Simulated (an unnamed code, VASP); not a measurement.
# Pt in VASP and in the unnamed code

```xyz
2
Lattice="3.8540 0.0000 0.0001 0.0000 3.8540 0.0000 -1.9270 0.0000 1.9735" Properties=species:S:1:pos:R:3 pbc="T T T"
Pt    0.0000    0.0000    0.0000
Pt    1.9270    1.9270    0.0000
```

Alike in both runs: task single point; functional LDA; k mesh 9 × 9 × 17; occupations gaussian, width 0.1 eV; collinear spin.

|  | VASP | unnamed code |
| --- | --- | --- |
| version | VASP 6.6.1 | unnamed code |
| potentials or method | VASP PAW LDA potentials, release 64 (Pt) | scalar-relativistic, plane waves, PAW |
| plane-wave cutoff (eV) | 520 | 420 |
| valence electrons in the cell | 20 | 36 |

```csv
,VASP,unnamed code,unnamed code less VASP
gap on the k mesh at the Fermi level (eV),none,none,-
pressure (GPa),2.9,2.2,-0.72
"traceless stress, the component that is largest in VASP (GPa)",-2.21,-2.22,-0.013
net moment per atom (μB),0.00,0.00,-0.002
```

LDA's correlation is that of Perdew and Zunger in VASP and of Perdew and Wang (1992) in the unnamed code. A gap of «none» marks a metal or a gap that the smearing closes. VASP's potentials hold 20 valence electrons a cell and the unnamed code's 36, so a difference there can come from the potentials and not from the codes. The unnamed code's warnings: near symmetry operations not taken, seeded moment not kept.

Spin-orbit coupling is off throughout.

How long it took:

- unnamed code: 37 s of wall time on 4 threads of an Intel Xeon Platinum 8259CL (Skylake/Cascade Lake), started by `dft run input.yaml --threads 4 --pin off --max-ram 8192MiB --backend cpu --events-out ev --progress --plain --runs-dir out`.

Each run was timed once on a host shared with other jobs, which can slow it. A run may also have computed things that aren't shown. The unnamed code was a development build.
